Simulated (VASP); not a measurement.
Set up this calculation in VASP 6.6.1, as the native input.

```
Task                   : relaxation of the atoms
Functional             : PBE
Potentials or basis    : VASP PAW PBE potentials, release 64 (C, Si)
Cutoff                 : 520 eV
k mesh                 : 9 × 9 × 1
Occupations            : gaussian, width 0.05 eV
Spin                   : no spin polarisation
Dipole correction      : yes
Further INCAR settings : ALGO = Normal; EDIFF = 1e-06; IBRION = 2; EDIFFG = -0.02; NSW = 80
```

The structure of SiC lies in POSCAR:

```
SiC
1.0
    3.0969355084      0.0000000000      0.0000000000
    0.0000000000      3.0969355084      0.0000000000
    0.0000000000      0.0000000000     27.0442525440
C Si
6 6
Direct
    0.0000000000      0.5000000000      0.2773232497
    0.5000000000      0.0000000000      0.3582966134
    0.0000000000      0.5000000000      0.4392699772
    0.5000000000      0.0000000000      0.5202433409
    0.0000000000      0.5000000000      0.6012167047
    0.5000000000      0.0000000000      0.6821900685
    0.5000000000      0.5000000000      0.3178099315
    0.0000000000      0.0000000000      0.3987832953
    0.5000000000      0.5000000000      0.4797566591
    0.0000000000      0.0000000000      0.5607300228
    0.5000000000      0.5000000000      0.6417033866
    0.0000000000      0.0000000000      0.7226767503
```

These files were run (other wordings do the same):

INCAR

```
  ALGO = Normal
  DIPOL = 0.5 0.5 0.500
  EDIFF = 1E-6
  EDIFFG = -0.02
  ENCUT = 520
  GGA = PE
  IBRION = 2
  IDIPOL = 3
  ISIF = 2
  ISMEAR = 0
  KPAR = 2
  LASPH = True
  LCHARG = False
  LDIPOL = True
  LREAL = False
  LWAVE = False
  NELM = 100
  NSW = 80
  PREC = Accurate
  SIGMA = 0.05
```

KPOINTS

```
k-points
0
Gamma
  9 9 1
```

Potentials or basis: VASP PAW PBE potentials, release 64 (C, Si).

Run with:

```bash
$ cat potpaw_PBE.64/C/POTCAR potpaw_PBE.64/Si/POTCAR > POTCAR
$ mpirun -np 2 vasp_std > vasp.out
```

Results of the run:

```
Energy gained by relaxing    : 15.3 meV/atom
Ionic steps                  : 20
Largest force after relaxing : 0.010 eV/Å
Band gap on the k mesh       : zero (bands 24 and 25 overlap by 0.55 eV)
```

Wall time 24 min on 2 MPI ranks on Intel(R) Xeon(R) Platinum 8259CL CPU @ 2.50GHz (Skylake/Cascade Lake), on a shared host, peak memory 0.43 GiB a rank.
